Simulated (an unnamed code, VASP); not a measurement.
## Two plane-wave programs on BeH2

File INCAR:

```
PREC = Accurate ; ENCUT = 600
EDIFF = 1E-6 ; ISMEAR = 0
SIGMA = 0.02 ; LREAL = F
LASPH = T ; NELM = 120
ALGO = Normal ; ISIF = 2
LWAVE = F ; LCHARG = F
GGA = PE ; NBANDS = 20
GGA_COMPAT = F
```

Contents of KPOINTS:

```
regular mesh
0
Gamma
  6 4 6
```

The input POSCAR:

```
BeH2
1.0
    4.2317696784      0.0000000000     -0.0004100444
    0.0000000000      5.2835269540      0.0000000000
   -0.0068849687      0.0000000000      4.5954243417
Be H
4 8
Direct
    0.1444272958      0.1202274556      0.7573316551
    0.5000000000      0.8193557047      0.0000000000
    0.8555727042      0.1202274556      0.2426683449
    0.0000000000      0.5131158589      0.0000000000
    0.4401140496      0.9856752095      0.7531893644
    0.0000000000      0.0109638236      0.0000000000
    0.0000000000      0.0212218239      0.5000000000
    0.1623573650      0.3892925064      0.7588532443
    0.5598859504      0.9856752095      0.2468106356
    0.2565508465      0.6557606078      0.1298464632
    0.7434491535      0.6557606078      0.8701535368
    0.8376426350      0.3892925064      0.2411467557
```

Input for the unnamed code:

```yaml
crystal:
  lattice:
    - [4.2317696784, 0.0, -0.0004100444]
    - [0.0, 5.283526954, 0.0]
    - [-0.0068849687, 0.0, 4.5954243417]
  atoms:
    - { symbol: Be, position: [0.1444272958, 0.1202274556, 0.7573316551] }
    - { symbol: Be, position: [0.5, 0.8193557047, 0.0] }
    - { symbol: Be, position: [0.8555727042, 0.1202274556, 0.2426683449] }
    - { symbol: Be, position: [0.0, 0.5131158589, 0.0] }
    - { symbol: H, position: [0.4401140496, 0.9856752095, 0.7531893644] }
    - { symbol: H, position: [0.0, 0.0109638236, 0.0] }
    - { symbol: H, position: [0.0, 0.0212218239, 0.5] }
    - { symbol: H, position: [0.162357365, 0.3892925064, 0.7588532443] }
    - { symbol: H, position: [0.5598859504, 0.9856752095, 0.2468106356] }
    - { symbol: H, position: [0.2565508465, 0.6557606078, 0.1298464632] }
    - { symbol: H, position: [0.7434491535, 0.6557606078, 0.8701535368] }
    - { symbol: H, position: [0.837642635, 0.3892925064, 0.2411467557] }
basis:
  ecutwfc: 420
kpoints:
  mp_grid: { grid: [6, 4, 6] }
  band_path: { path: [VBM, CBM], npoints: 2 }
hamiltonian:
  xc: pbe
scf:
  occupations: { method: gaussian, width: 0.02 }
output:
  forces: false
  stress: false
  eigenvalues: true
checkpoint:
  read: start.run
  write: ck
  compress: false
  write_wavefunctions: false
  write_every: 100000
```

Alike in both runs: task single point; functional PBE; k mesh 6 × 4 × 6; occupations gaussian, width 0.02 eV; no spin polarisation.

```csv
,VASP,unnamed code
version,VASP 6.6.1,unnamed code
potentials or method,"VASP PAW PBE potentials, release 64 (Be, H), cutoff 600 eV","scalar-relativistic, plane waves, PAW"
valence electrons in the cell,16,16
```

The unnamed code gave:

| Property | Result |
| --- | --- |
| gap on the k mesh at the Fermi level (eV) | 4.20 |
| least direct gap on the mesh (eV) | 5.07 |

Problem. Estimate VASP's values.

Solution. gap on the k mesh at the Fermi level (eV): 4.19; least direct gap on the mesh (eV): 5.06.

With one functional, cell and mesh, what is left measures potentials, basis and numerics.

How long it took:

- unnamed code: 36 s of wall time on 1 thread of an Arm Neoverse V2, started by `dft run input.yaml --threads 1 --pin off --max-ram 2560MiB --backend cpu --events-out ev --progress --plain --runs-dir out`.

Each time is that of a single run on a host shared with other jobs, which can slow it. A time includes anything else that the run computed. The unnamed code was a development build. These times show the scale of the cost.
